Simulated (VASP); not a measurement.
# AlP in VASP: a series of runs

AlP is run at these levels: PBE+D3(BJ); tasks: single point.

Everything below comes from runs of VASP 6.6.1. Logs are shortened: lines on timing, memory, paths and dates and some standing lists are left out, and cuts for length are marked.

**1. The cell of the first run**

The cell holds a slab with vacuum, 4 atoms: a = 3.926 Å, b = 3.926 Å, c = 17.518 Å, α = 90.00°, β = 90.00°, γ = 120.00°.

**2. Single point, PBE+D3(BJ) (layers slid over each other)**

The input, INCAR:

```
  ALGO = Normal
  DIPOL = 0.5 0.5 0.367
  EDIFF = 1E-6
  ENCUT = 400
  GGA = PE
  GGA_COMPAT = F
  IDIPOL = 3
  ISIF = 2
  ISMEAR = 0
  IVDW = 12
  LASPH = T
  LCHARG = F
  LDIPOL = T
  LREAL = F
  LWAVE = F
  NBANDS = 16
  NELM = 120
  NELMDL = -8
  PREC = Accurate
  SIGMA = 0.05
```

The input, KPOINTS:

```
k-points
0
Gamma
  9 9 1
```

The input, POSCAR:

```
AlP
1.0
    3.9263056458      0.0000000000      0.0000000000
   -1.9631528229      3.4002804323      0.0000000000
    0.0000000000      0.0000000000     17.5175017991
Al P
2 2
Direct
    0.3333333333      0.6666666667      0.2573854966
    0.5000000000      1.3333333333      0.4776652456
    0.6666666667      0.3333333333      0.2568859448
    0.8333333333      1.0000000000      0.4771656938
```

Potentials or basis: VASP PAW PBE potentials, release 64 (Al, P).

Run with:

```console
> cat potpaw_PBE.64/Al/POTCAR potpaw_PBE.64/P/POTCAR > POTCAR
> mpirun -np 1 vasp_std > vasp.out
```

OUTCAR:

```text
EDIFF = 1E-6
   ENCUT = 400
   GGA = PE
   ISIF = 2
   ISMEAR = 0
   IVDW = 12
   LASPH = T
   LREAL = F
   NELM = 120
   NELMDL = -8
   PREC = Accurate
 IVDW          = 12

 ion  position               nearest neighbor table
   1  0.333  0.667  0.257-   3 2.27   3 2.27   3 2.27
   2  0.500  0.333  0.478-   4 2.27   4 2.27   4 2.27
   3  0.667  0.333  0.257-   1 2.27   1 2.27   1 2.27
   4  0.833  0.000  0.477-   2 2.27   2 2.27   2 2.27

  LATTYP: Found a hexagonal cell.
 ALAT       =     3.9263056458
 C/A-ratio  =     4.4615736469

  Lattice vectors:

 A1 = (   3.9263056458,   0.0000000000,   0.0000000000)
 A2 = (  -1.9631528229,   3.4002804323,   0.0000000000)
 A3 = (   0.0000000000,   0.0000000000,  17.5175017991)

Analysis of symmetry for initial positions (statically):
=====================================================================
 Subroutine PRICEL returns:
 Original cell was already a primitive cell.

 Routine SETGRP: Setting up the symmetry group for a
 hexagonal supercell.

 Subroutine GETGRP returns: Found  1 space group operations
 (whereof  1 operations were pure point group operations)
 out of a pool of 24 trial point group operations.

The static configuration has the point symmetry C_1 .

Analysis of symmetry for dynamics (positions and initial velocities):
=====================================================================
 Subroutine PRICEL returns:
 Original cell was already a primitive cell.

 Routine SETGRP: Setting up the symmetry group for a
 hexagonal supercell.

 Subroutine GETGRP returns: Found  1 space group operations
 (whereof  1 operations were pure point group operations)
 out of a pool of 24 trial point group operations.

The dynamic configuration has the point symmetry C_1 .

 Subroutine INISYM returns: Found  1 space group operations
 (whereof  1 operations are pure point group operations),
 and found     1 'primitive' translations

----------------------------------------------------------------------------------------

                                     Primitive cell

  volume of cell :     233.8681

  direct lattice vectors                    reciprocal lattice vectors
     3.926305646  0.000000000  0.000000000     0.254692347  0.147046695  0.000000000
    -1.963152823  3.400280432  0.000000000     0.000000000  0.294093390  0.000000000
     0.000000000  0.000000000 17.517501799     0.000000000  0.000000000  0.057085766

  length of vectors
     3.926305646  3.926305646 17.517501799     0.294093390  0.294093390  0.057085766

  position of ions in fractional coordinates (direct lattice)
     0.333333333  0.666666667  0.257385497
     0.500000000  0.333333333  0.477665246
     0.666666667  0.333333333  0.256885945
     0.833333333  0.000000000  0.477165694

  ion indices of the primitive-cell ions
   primitive index   ion index
                 1           1
                 2           2
                 3           3
                 4           4

----------------------------------------------------------------------------------------

 KPOINTS: k-points

Automatic generation of k-mesh.
 Grid dimensions read from file:
 generate k-points for:    9    9    1

 Generating k-lattice:

  Cartesian coordinates                     Fractional coordinates (reciprocal lattice)
     0.028299150  0.016338522  0.000000000     0.111111111  0.000000000  0.000000000
     0.000000000  0.032677043  0.000000000     0.000000000  0.111111111  0.000000000
     0.000000000  0.000000000  0.057085766     0.000000000  0.000000000  1.000000000

  Length of vectors
     0.032677043  0.032677043  0.057085766

  Shift w.r.t. Gamma in fractional coordinates (k-lattice)
     0.000000000  0.000000000  0.000000000

 Subroutine IBZKPT returns following result:
 ===========================================

 Found     41 irreducible k-points:

 Following reciprocal coordinates:
            Coordinates               Weight
  0.000000  0.000000  0.000000      1.000000
  0.111111 -0.000000  0.000000      2.000000
  0.000000  0.111111  0.000000      2.000000
 -0.111111  0.111111  0.000000      2.000000
  0.222222 -0.000000  0.000000      2.000000
  0.000000  0.222222  0.000000      2.000000
[... 16 lines left out ...]
  0.333333  0.111111  0.000000      2.000000
 -0.111111  0.444444  0.000000      2.000000
 [... further k-points ...]
   k-points           NKPTS =     41   k-points in BZ     NKDIM =     41   number of bands    NBANDS=     16
   number of dos      NEDOS =    301   number of ions     NIONS =      4
   total plane-waves  NPLWV =  94080
   dimension x,y,z NGX =    28 NGY =   28 NGZ =  120
   dimension x,y,z NGXF=    56 NGYF=   56 NGZF=  240
   ions per type =               2   2
   NGX,Y,Z   is equivalent  to a cutoff of  11.86, 11.86, 11.39 a.u.
   NGXF,Y,Z  is equivalent  to a cutoff of  23.71, 23.71, 22.78 a.u.
 SYSTEM =  unknown system
   PREC   = accura    normal or accurate (medium, high low for compatibility)
   ISTART =      0    job   : 0-new  1-cont  2-samecut
   ICHARG =      2    charge: 1-file 2-atom 10-const
   ISPIN  =      1    spin polarized calculation?
   LNONCOLLINEAR =      F non collinear calculations
   LSORBIT =      F    spin-orbit coupling
   LASPH  =      T    aspherical Exc in radial PAW
   ENCUT  =  400.0 eV  29.40 Ry    5.42 a.u.   6.40  6.40 28.57*2*pi/ulx,y,z
   NELM   =    120;   NELMIN=  2; NELMDL= -8     # of ELM steps
   EDIFF  = 0.1E-05   stopping-criterion for ELM
   LREAL  =      F    real-space projection
   EDIFFG = 0.1E-04   stopping-criterion for IOM
   NSW    =      0    number of steps for IOM
   IBRION =     -1    ionic relax: 0-MD 1-quasi-New 2-CG
   NFREE  =      0    steps in history (QN), initial steepest desc. (CG)
   ISIF   =      2    stress and relaxation
   ISYM   =      2    0-nonsym 1-usesym 2-fastsym
   POTIM  = 0.5000    time-step for ionic-motion
   TEBEG  =    0.0;   TEEND  =   0.0 temperature during run
   PSTRESS=    0.0 pullay stress
   NELECT =      16.0000    total number of electrons
   NUPDOWN=      -1.0000    fix difference up-down
   EMIN   =  10.00;   EMAX   =-10.00  energy-range for DOS
   EFERMI =   0.00;   METHOD = LEGACY
   ISMEAR =     0;   SIGMA  =   0.05  broadening in eV -4-tet -1-fermi 0-gaus
   EFERMI_NEDOS =   21; number of points for ismear=-14 and -15
   IALGO  =     38    algorithm
   IMIX   =      4    mixing-type and parameters
     AMIX     =   0.40;   BMIX     =  1.00
     AMIX_MAG =   1.60;   BMIX_MAG =  1.00
  volume/ion in A,a.u.               =      58.47       394.55
  Fermi-wavevector in a.u.,A,eV,Ry     =   0.669563  1.265290  6.099682  0.448314
  Thomas-Fermi vector in A             =   1.744815
   LORBIT       =      0    0 simple, 1 ext, 2 COOP (PROOUT), +10 PAW based schemes
   GGA     = PE    functional components
   LHFCALC =     F    Hartree Fock is set to
   AEXX    =    0.0000 exact exchange contribution
   IVDW    =    12    specifies the selected vdW correction
   LEPSILON=     F    determine dielectric tensor
   LRPA    =     F    only Hartree local field effects (RPA)
 non-spin polarized calculation
 Gauss-broadening in eV      SIGMA  =   0.05
  energy-cutoff  :      400.00
  volume of cell :      233.87
 maximum number of plane-waves:      4281
 NGX is ok and might be reduce to    28
   NGX = 13   NGY = 13   NGZ = 57

 dipolmoment           0.000000      0.000000     -0.000007 electrons x Angstroem

 number of electron      16.0000001 magnetization

 dipolmoment           0.000000      0.000000      0.013783 electrons x Angstroem

 Free energy of the ion-electron system (eV)
  ---------------------------------------------------
  ext. energy  EPLUGINS =         0.00000000
  ---------------------------------------------------
  free energy    TOTEN  =       -18.70438957 eV

  energy without entropy =      -18.70438957  energy(sigma->0) =      -18.70438957

 E-fermi :  -1.4623     XC(G=0):  -4.1501

 val. band max:       -1.7114964885   @ k =   0.3333   0.2222   0.0000
 cond. band min:       0.2271027653   @ k =   0.4444   0.1111   0.0000
 fundamental gap:      1.9385992538
 Fermi energy:        -1.4623072587

 k-point     1 :       0.0000    0.0000    0.0000
  band No.  band energies     occupation
      1     -12.6394      2.00000
      2     -12.3591      2.00000
      3      -4.4439      2.00000
      4      -3.1245      2.00000
      5      -2.9230      2.00000
      6      -2.9203      2.00000
[... 8 lines left out ...]
     15       2.8198      0.00000
     16       3.0402      0.00000

 k-point     2 :       0.1111   -0.0000    0.0000
  band No.  band energies     occupation
      1     -12.5276      2.00000
      2     -12.2493      2.00000
      3      -4.3260      2.00000
      4      -3.6947      2.00000
      5      -3.4851      2.00000
      6      -3.0793      2.00000
[... 8 lines left out ...]
     15       3.2013      0.00000
     16       3.2447      0.00000

 k-point     3 :       0.0000    0.1111    0.0000
  band No.  band energies     occupation
      1     -12.5274      2.00000
      2     -12.2496      2.00000
      3      -4.3251      2.00000
      4      -3.6969      2.00000
      5      -3.4786      2.00000
      6      -3.0736      2.00000
[... 8 lines left out ...]
     15       3.1774      0.00000
     16       3.2284      0.00000
[... 362 lines left out ...]
 k-point    23 :       0.3333    0.1111    0.0000
  band No.  band energies     occupation
      1     -11.4804      2.00000
      2     -11.2312      2.00000
      3      -6.8366      2.00000
      4      -6.5728      2.00000
      5      -4.2788      2.00000
      6      -4.0532      2.00000
[... 8 lines left out ...]
     15       5.1316      0.00000
     16       5.3019      0.00000

 k-point    24 :      -0.1111    0.4444    0.0000
  band No.  band energies     occupation
      1     -11.4742      2.00000
      2     -11.2406      2.00000
      3      -6.8130      2.00000
      4      -6.5852      2.00000
      5      -4.2830      2.00000
      6      -4.0600      2.00000
[... 8 lines left out ...]
     15       5.1378      0.00000
     16       5.3385      0.00000

 [... further k-points ...]

------------------------ aborting loop because EDIFF is reached ----------------------------------------

 vacuum level on the upper side and lower side of the slab       (xc-potential included)        -0.045        -0.225

 Edisp (eV)   -0.70555

 E8    (eV) :    -0.3013

  FORCE on cell =-STRESS in cart. coord.  units (eV):
  Direction    XX          YY          ZZ          XY          YZ          ZX
  --------------------------------------------------------------------------------------
  -------------------------------------------------------------------------------------
  Total      -0.10622    -0.03606    -0.62021    -0.15944    -0.13699     0.22552
  in kB      -0.72772    -0.24707    -4.24894    -1.09230    -0.93851     1.54497
  external pressure =       -1.74 kB  Pullay stress =        0.00 kB

 VOLUME and BASIS-vectors are now :
 -----------------------------------------------------------------------------
  energy-cutoff  :      400.00
  volume of cell :      233.87
      direct lattice vectors                 reciprocal lattice vectors
     3.926305646  0.000000000  0.000000000     0.254692347  0.147046695  0.000000000
    -1.963152823  3.400280432  0.000000000     0.000000000  0.294093390  0.000000000
     0.000000000  0.000000000 17.517501799     0.000000000  0.000000000  0.057085766

 POSITION                                       TOTAL-FORCE (eV/Angst)
 -----------------------------------------------------------------------------------
     -0.00000      2.26685      4.50875         0.049447      0.002547      0.123064
      1.30877      1.13343      8.36750         0.022591      0.012195     -0.177558
      1.96315      1.13343      4.50000        -0.107800      0.032993      0.032378
      3.27192      0.00000      8.35875         0.035763     -0.047735      0.022116
 -----------------------------------------------------------------------------------
    total drift:                                0.000164      0.000023     -0.000101

  FREE ENERGIE OF THE ION-ELECTRON SYSTEM (eV)
  ---------------------------------------------------
  free  energy   TOTEN  =       -19.4099352022 eV

  energy  without entropy=      -19.4099352022  energy(sigma->0) =      -19.40993520

 vacuum level on the upper side and lower side of the slab         3.476         3.291
```

Wall time 2.2 min (1 thread of Intel Xeon Platinum 8124M at 3.00GHz (Skylake/Cascade Lake), shared host); peak memory 0.34 GiB.

What came out:

- Free energy: -19.4099 eV
- Largest force: 0.179 eV/Å
- Band gap on the k mesh: 1.94 eV (least direct gap 1.98 eV)
- Dispersion energy per atom: -0.176 eV

Forces in eV/Å, atoms in the order of the input:
```
Al   0.049  0.003  0.123
Al   0.023  0.012 -0.178
P   -0.108  0.033  0.032
P    0.036 -0.048  0.022
```

Levels at points of the mesh, in eV from the valence-band top:
```
           k point  band 6  band 7  band 8  band 9  band 10  band 11
(0.00, 0.00, 0.00)   -1.21   -1.01   -0.99    2.08     2.53     4.27
```

Caveat: the cell differs from its parent crystal (layers slid over each other).

**3. Single point, PBE+D3(BJ) (layers slid over each other)**

The input, INCAR:

```
PREC = Accurate
ENCUT = 400
EDIFF = 1E-6
ISMEAR = 0
SIGMA = 0.05
LREAL = False
LASPH = True
NELM = 120
ALGO = Normal
ISIF = 2
LWAVE = False
LCHARG = False
LDIPOL = True
IDIPOL = 3
DIPOL = 0.5 0.5 0.367
GGA = PE
IVDW = 12
NBANDS = 16
GGA_COMPAT = False
NELMDL = -8
```

The input, KPOINTS:

```
Automatic mesh
0
Gamma
  9 9 1
```

The input, POSCAR:

```
AlP
1.0
    3.9263056458      0.0000000000      0.0000000000
   -1.9631528229      3.4002804323      0.0000000000
    0.0000000000      0.0000000000     17.5175017991
Al P
2 2
Direct
    0.3333333333      0.6666666667      0.2573854966
    0.8333333333      1.0000000000      0.4776652456
    0.6666666667      0.3333333333      0.2568859448
    1.1666666667      0.6666666667      0.4771656938
```

Potentials or basis: VASP PAW PBE potentials, release 64 (Al, P).

Run with:

```console
> cat potpaw_PBE.64/Al/POTCAR potpaw_PBE.64/P/POTCAR > POTCAR
> mpirun -np 1 vasp_std > vasp.out
```

Run time: 2.2 min. Hardware: 1 thread of Intel Xeon Platinum 8124M at 3.00GHz (Skylake/Cascade Lake), shared host; peak memory 0.34 GiB.

Results (log left out):

* Free energy: -19.4109 eV
* Largest force: 0.181 eV/Å
* Band gap on the k mesh: 1.93 eV (least direct gap 1.97 eV)
* Dispersion energy per atom: -0.176 eV

Forces on the atoms (eV/Å):
```
Al  -0.023  0.012  0.179
Al  -0.050  0.002 -0.124
P   -0.037 -0.047 -0.021
P    0.109  0.033 -0.034
```

Levels at points of the mesh, in eV from the valence-band top:
```csv
k point,band 6,band 7,band 8,band 9,band 10,band 11
"(0.00, 0.00, 0.00)",-1.24,-0.99,-0.98,2.06,2.53,4.24
```

Caveat: the cell differs from its parent crystal (layers slid over each other).
